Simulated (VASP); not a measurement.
# AlGa3N2 (P6_3/mmc) in VASP: single point with PBE

Aim: the single point of AlGa3N2 with PBE.

Program: VASP 6.6.1. These are calculated values, not measurements. Logs are shortened: lines on timing, memory, paths and dates and some standing lists are left out, and cuts for length are marked.

## (1) The cell of the first run

The structure is hexagonal, space group P6_3/mmc (No. 194). The conventional cell has a = 3.082 Å, b = 3.082 Å, c = 18.226 Å, α = 90.00°, β = 90.00°, γ = 120.00°. Al (site symmetry -6m2) has 6 Ga at 2.74 Å and 6 Al at 3.08 Å within 3.6 Å. Ga (site symmetry -3m) has 6 N at 2.17 Å within 2.9 Å. Ga (site symmetry 3m) has 3 N at 2.16 Å and 3 Al at 2.74 Å within 2.9 Å. N (site symmetry 3m) has 6 Ga at 2.16 to 2.17 Å within 2.9 Å.

## (2) Single point, PBE

File INCAR:

```
  ALGO = Normal
  EDIFF = 1E-6
  ENCUT = 600
  GGA = PE
  GGA_COMPAT = False
  ISIF = 2
  ISMEAR = 0
  LASPH = True
  LCHARG = True
  LELF = True
  LREAL = False
  LVHAR = True
  LWAVE = False
  NBANDS = 64
  NELM = 120
  PREC = Accurate
  SIGMA = 0.15
```

File KPOINTS:

```
k-points
0
Gamma
  4 4 1
```

File POSCAR:

```
AlGa3N2
1.0
    3.0823384891      0.0000000000      0.0000000000
   -1.5411692445      2.6693834346      0.0000000000
    0.0000000000      0.0000000000     18.2255960816
Al Ga N
2 6 4
Direct
    0.0000000000      0.0000000000      0.2500000000
    0.0000000000      0.0000000000      0.7500000000
    0.0000000000      0.0000000000      0.0000000000
    0.6666666667      0.3333333333      0.8646581897
    0.3333333333      0.6666666667      0.1353418103
    0.3333333333      0.6666666667      0.3646581897
    0.0000000000      0.0000000000      0.5000000000
    0.6666666667      0.3333333333      0.6353418103
    0.6666666667      0.3333333333      0.0678670435
    0.3333333333      0.6666666667      0.9321329565
    0.6666666667      0.3333333333      0.4321329565
    0.3333333333      0.6666666667      0.5678670435
```

Potentials or basis: VASP PAW PBE potentials, release 64 (Al, Ga_d, N).

On the command line:

```sh
cat potpaw_PBE.64/Al/POTCAR potpaw_PBE.64/Ga_d/POTCAR potpaw_PBE.64/N/POTCAR > POTCAR
mpirun -np 1 vasp_std > vasp.out
```

OUTCAR:

```text
EDIFF = 1E-6
   ENCUT = 600
   GGA = PE
   ISIF = 2
   ISMEAR = 0
   LASPH = True
   LREAL = False
   NELM = 120
   PREC = Accurate

 ion  position               nearest neighbor table
   1  0.000  0.000  0.250-   5 2.74   6 2.74   5 2.74   6 2.74   5 2.74   6 2.74
   2  0.000  0.000  0.750-   4 2.74   8 2.74   4 2.74   8 2.74   4 2.74   8 2.74
   3  0.000  0.000  0.000-   9 2.17  10 2.17  10 2.17   9 2.17   9 2.17  10 2.17
   4  0.667  0.333  0.865-  10 2.16  10 2.16  10 2.16   2 2.74   2 2.74   2 2.74
   5  0.333  0.667  0.135-   9 2.16   9 2.16   9 2.16   1 2.74   1 2.74   1 2.74
   6  0.333  0.667  0.365-  11 2.16  11 2.16  11 2.16   1 2.74   1 2.74   1 2.74
   7  0.000  0.000  0.500-  11 2.17  12 2.17  12 2.17  11 2.17  11 2.17  12 2.17
   8  0.667  0.333  0.635-  12 2.16  12 2.16  12 2.16   2 2.74   2 2.74   2 2.74
   9  0.667  0.333  0.068-   5 2.16   5 2.16   5 2.16   3 2.17   3 2.17   3 2.17
  10  0.333  0.667  0.932-   4 2.16   4 2.16   4 2.16   3 2.17   3 2.17   3 2.17
  11  0.667  0.333  0.432-   6 2.16   6 2.16   6 2.16   7 2.17   7 2.17   7 2.17
  12  0.333  0.667  0.568-   8 2.16   8 2.16   8 2.16   7 2.17   7 2.17   7 2.17

  LATTYP: Found a hexagonal cell.
 ALAT       =     3.0823384891
 C/A-ratio  =     5.9129119485

  Lattice vectors:

 A1 = (   3.0823384891,   0.0000000000,   0.0000000000)
 A2 = (  -1.5411692445,   2.6693834346,   0.0000000000)
 A3 = (   0.0000000000,   0.0000000000,  18.2255960816)

Analysis of symmetry for initial positions (statically):
=====================================================================
 Subroutine PRICEL returns:
 Original cell was already a primitive cell.

 Routine SETGRP: Setting up the symmetry group for a
 hexagonal supercell.

 Subroutine GETGRP returns: Found 24 space group operations
 (whereof 12 operations were pure point group operations)
 out of a pool of 24 trial point group operations.

The static configuration has the point symmetry D_3d.
 The point group associated with its full space group is D_6h.

Analysis of symmetry for dynamics (positions and initial velocities):
=====================================================================
 Subroutine PRICEL returns:
 Original cell was already a primitive cell.

 Routine SETGRP: Setting up the symmetry group for a
 hexagonal supercell.

 Subroutine GETGRP returns: Found 24 space group operations
 (whereof 12 operations were pure point group operations)
 out of a pool of 24 trial point group operations.

The dynamic configuration has the point symmetry D_3d.
 The point group associated with its full space group is D_6h.

 Subroutine INISYM returns: Found 24 space group operations
 (whereof 12 operations are pure point group operations),
 and found     1 'primitive' translations

----------------------------------------------------------------------------------------

                                     Primitive cell

  volume of cell :     149.9592

  direct lattice vectors                    reciprocal lattice vectors
     3.082338489  0.000000000  0.000000000     0.324429002  0.187309172  0.000000000
    -1.541169245  2.669383435  0.000000000     0.000000000  0.374618343  0.000000000
     0.000000000  0.000000000 18.225596082     0.000000000  0.000000000  0.054867890

  length of vectors
     3.082338489  3.082338489 18.225596082     0.374618343  0.374618343  0.054867890

  position of ions in fractional coordinates (direct lattice)
     0.000000000  0.000000000  0.250000000
     0.000000000  0.000000000  0.750000000
     0.000000000  0.000000000  0.000000000
     0.666666667  0.333333333  0.864658190
     0.333333333  0.666666667  0.135341810
     0.333333333  0.666666667  0.364658190
     0.000000000  0.000000000  0.500000000
     0.666666667  0.333333333  0.635341810
     0.666666667  0.333333333  0.067867044
     0.333333333  0.666666667  0.932132956
     0.666666667  0.333333333  0.432132956
     0.333333333  0.666666667  0.567867044

  ion indices of the primitive-cell ions
   primitive index   ion index
                 1           1
                 2           2
                 3           3
                 4           4
                 5           5
                 6           6
                 7           7
                 8           8
                 9           9
                10          10
                11          11
                12          12

----------------------------------------------------------------------------------------

 KPOINTS: k-points

Automatic generation of k-mesh.
 Grid dimensions read from file:
 generate k-points for:    4    4    1

 Generating k-lattice:

  Cartesian coordinates                     Fractional coordinates (reciprocal lattice)
     0.081107251  0.046827293  0.000000000     0.250000000  0.000000000  0.000000000
     0.000000000  0.093654586  0.000000000     0.000000000  0.250000000  0.000000000
     0.000000000  0.000000000  0.054867890     0.000000000  0.000000000  1.000000000

  Length of vectors
     0.093654586  0.093654586  0.054867890

  Shift w.r.t. Gamma in fractional coordinates (k-lattice)
     0.000000000  0.000000000  0.000000000

 Subroutine IBZKPT returns following result:
 ===========================================

 Found      4 irreducible k-points:

 Following reciprocal coordinates:
            Coordinates               Weight
  0.000000  0.000000  0.000000      1.000000
  0.250000  0.000000  0.000000      6.000000
  0.500000  0.000000  0.000000      3.000000
  0.250000  0.250000  0.000000      6.000000
   k-points           NKPTS =      4   k-points in BZ     NKDIM =      4   number of bands    NBANDS=     64
   number of dos      NEDOS =    301   number of ions     NIONS =     12
   total plane-waves  NPLWV = 117600
   dimension x,y,z NGX =    28 NGY =   28 NGZ =  150
   dimension x,y,z NGXF=    56 NGYF=   56 NGZF=  300
   ions per type =               2   6   4
   NGX,Y,Z   is equivalent  to a cutoff of  15.10, 15.10, 13.68 a.u.
   NGXF,Y,Z  is equivalent  to a cutoff of  30.20, 30.20, 27.36 a.u.
 SYSTEM =  unknown system
   PREC   = accura    normal or accurate (medium, high low for compatibility)
   ISTART =      0    job   : 0-new  1-cont  2-samecut
   ICHARG =      2    charge: 1-file 2-atom 10-const
   ISPIN  =      1    spin polarized calculation?
   LNONCOLLINEAR =      F non collinear calculations
   LSORBIT =      F    spin-orbit coupling
   LASPH  =      T    aspherical Exc in radial PAW
   ENCUT  =  600.0 eV  44.10 Ry    6.64 a.u.   6.16  6.16 36.40*2*pi/ulx,y,z
   NELM   =    120;   NELMIN=  2; NELMDL= -5     # of ELM steps
   EDIFF  = 0.1E-05   stopping-criterion for ELM
   LREAL  =      F    real-space projection
[... 7 lines left out ...]
   TEBEG  =    0.0;   TEEND  =   0.0 temperature during run
   PSTRESS=    0.0 pullay stress
   NELECT =     104.0000    total number of electrons
   NUPDOWN=      -1.0000    fix difference up-down
   EMIN   =  10.00;   EMAX   =-10.00  energy-range for DOS
   EFERMI =   0.00;   METHOD = LEGACY
   ISMEAR =     0;   SIGMA  =   0.15  broadening in eV -4-tet -1-fermi 0-gaus
   EFERMI_NEDOS =   21; number of points for ismear=-14 and -15
   IALGO  =     38    algorithm
   IMIX   =      4    mixing-type and parameters
     AMIX     =   0.40;   BMIX     =  1.00
     AMIX_MAG =   1.60;   BMIX_MAG =  1.00
  volume/ion in A,a.u.               =      12.50        84.33
  Fermi-wavevector in a.u.,A,eV,Ry     =   1.449089  2.738380 28.570299  2.099858
  Thomas-Fermi vector in A             =   2.566855
   LORBIT       =      0    0 simple, 1 ext, 2 COOP (PROOUT), +10 PAW based schemes
   GGA     = PE    functional components
   LHFCALC =     F    Hartree Fock is set to
   AEXX    =    0.0000 exact exchange contribution
   IVDW    =     0    specifies the selected vdW correction
   LEPSILON=     F    determine dielectric tensor
   LRPA    =     F    only Hartree local field effects (RPA)
 non-spin polarized calculation
 Gauss-broadening in eV      SIGMA  =   0.15
  energy-cutoff  :      600.00
  volume of cell :      149.96
 maximum number of plane-waves:      5028
 NGX is ok and might be reduce to    28

 number of electron     104.0000005 magnetization

 Free energy of the ion-electron system (eV)
  ---------------------------------------------------
  ext. energy  EPLUGINS =         0.00000000
  ---------------------------------------------------
  free energy    TOTEN  =       -56.62115770 eV

  energy without entropy =      -56.57580759  energy(sigma->0) =      -56.59848265

 E-fermi :   7.7744     XC(G=0): -11.7921

 val. band max:        7.7685677394   @ k =   0.2500   0.2500   0.0000
 cond. band min:       7.8331806822   @ k =   0.5000   0.0000   0.0000
 fundamental gap:      0.0646129428
 Fermi energy:         7.7744108398

 k-point     1 :       0.0000    0.0000    0.0000
  band No.  band energies     occupation
      1      -9.7589      2.00000
      2      -9.7531      2.00000
      3      -8.4404      2.00000
      4      -8.4266      2.00000
      5      -7.6721      2.00000
      6      -7.6719      2.00000
[... 56 lines left out ...]
     63      15.6644      0.00000
     64      15.7527      0.00000

 k-point     2 :       0.2500    0.0000    0.0000
  band No.  band energies     occupation
      1      -9.0611      2.00000
      2      -9.0588      2.00000
      3      -8.6091      2.00000
      4      -8.6073      2.00000
      5      -7.6464      2.00000
      6      -7.6454      2.00000
[... 56 lines left out ...]
     63      13.6526      0.00000
     64      14.3366      0.00000

 k-point     3 :       0.5000    0.0000    0.0000
  band No.  band energies     occupation
      1      -8.8617      2.00000
      2      -8.8611      2.00000
      3      -8.3117      2.00000
      4      -8.3092      2.00000
      5      -7.6960      2.00000
      6      -7.6950      2.00000
[... 56 lines left out ...]
     63      13.1043      0.00000
     64      13.9194      0.00000

 k-point     4 :       0.2500    0.2500    0.0000
  band No.  band energies     occupation
      1      -8.6906      2.00000
      2      -8.6904      2.00000
      3      -8.5511      2.00000
      4      -8.5508      2.00000
      5      -7.6212      2.00000
      6      -7.6195      2.00000
[... 56 lines left out ...]
     63      13.0572      0.00000
     64      13.4011      0.00000

------------------------ aborting loop because EDIFF is reached ----------------------------------------

  FORCE on cell =-STRESS in cart. coord.  units (eV):
  Direction    XX          YY          ZZ          XY          YZ          ZX
  --------------------------------------------------------------------------------------
  -------------------------------------------------------------------------------------
  Total        0.1842104      0.1842104      0.0447085      0.0000000      0.0000000     -0.0000000
  in kB        1.9681210      1.9681210      0.4776701      0.0000000      0.0000000     -0.0000000
  external PRESSURE =       1.4713041 kB  Pullay stress =       0.0000000 kB

 VOLUME and BASIS-vectors are now :
 -----------------------------------------------------------------------------
  energy-cutoff  :      600.00
  volume of cell :      149.96
      direct lattice vectors                 reciprocal lattice vectors
     3.082338489  0.000000000  0.000000000     0.324429002  0.187309172  0.000000000
    -1.541169245  2.669383435  0.000000000     0.000000000  0.374618343  0.000000000
     0.000000000  0.000000000 18.225596082     0.000000000  0.000000000  0.054867890

 POSITION                                       TOTAL-FORCE (eV/Angst)
 -----------------------------------------------------------------------------------
      0.00000      0.00000      4.55640         0.000000      0.000000     -0.000000
      0.00000      0.00000     13.66920        -0.000000      0.000000     -0.000000
      0.00000      0.00000      0.00000        -0.000000      0.000000     -0.000000
      1.54117      0.88979     15.75891         0.000000      0.000000     -0.056906
     -0.00000      1.77959      2.46669        -0.000000     -0.000000      0.056906
     -0.00000      1.77959      6.64611         0.000000     -0.000000     -0.056906
      0.00000      0.00000      9.11280        -0.000000      0.000000     -0.000000
      1.54117      0.88979     11.57948        -0.000000      0.000000      0.056906
      1.54117      0.88979      1.23692        -0.000000      0.000000     -0.011977
     -0.00000      1.77959     16.98868         0.000000     -0.000000      0.011977
      1.54117      0.88979      7.87588         0.000000      0.000000      0.011977
     -0.00000      1.77959     10.34972         0.000000     -0.000000     -0.011977
 -----------------------------------------------------------------------------------
    total drift:                                0.000000     -0.000000      0.000000

  FREE ENERGIE OF THE ION-ELECTRON SYSTEM (eV)
  ---------------------------------------------------
  free  energy   TOTEN  =       -56.6211577049 eV

  energy  without entropy=      -56.5758075935  energy(sigma->0) =      -56.59848265
```

Run time: 2.5 min. Hardware: 1 thread of Intel Xeon 8481C, shared host; peak memory 0.33 GiB.

What came out:

```yaml
Free_energy: -56.6212 eV
Pressure: 0.1 GPa
Largest_force: 0.057 eV/Å
Band_gap_on_the_k_mesh: zero (bands 52 and 53 overlap by 1.75 eV)
```

Forces in eV/Å, atoms in the order of the input:
```
Al   0.000  0.000  0.000
Al   0.000  0.000  0.000
Ga   0.000  0.000  0.000
Ga   0.000  0.000 -0.057
Ga   0.000  0.000  0.057
Ga   0.000  0.000 -0.057
Ga   0.000  0.000  0.000
Ga   0.000  0.000  0.057
N    0.000  0.000 -0.012
N    0.000  0.000  0.012
N    0.000  0.000  0.012
N    0.000  0.000 -0.012
```

Caveat: the k points lie up to 0.59 Å⁻¹ apart, too coarse for converged energies and pressures of a metal.

The gap in the log of VASP goes by the Fermi energy; the results here count the filled bands.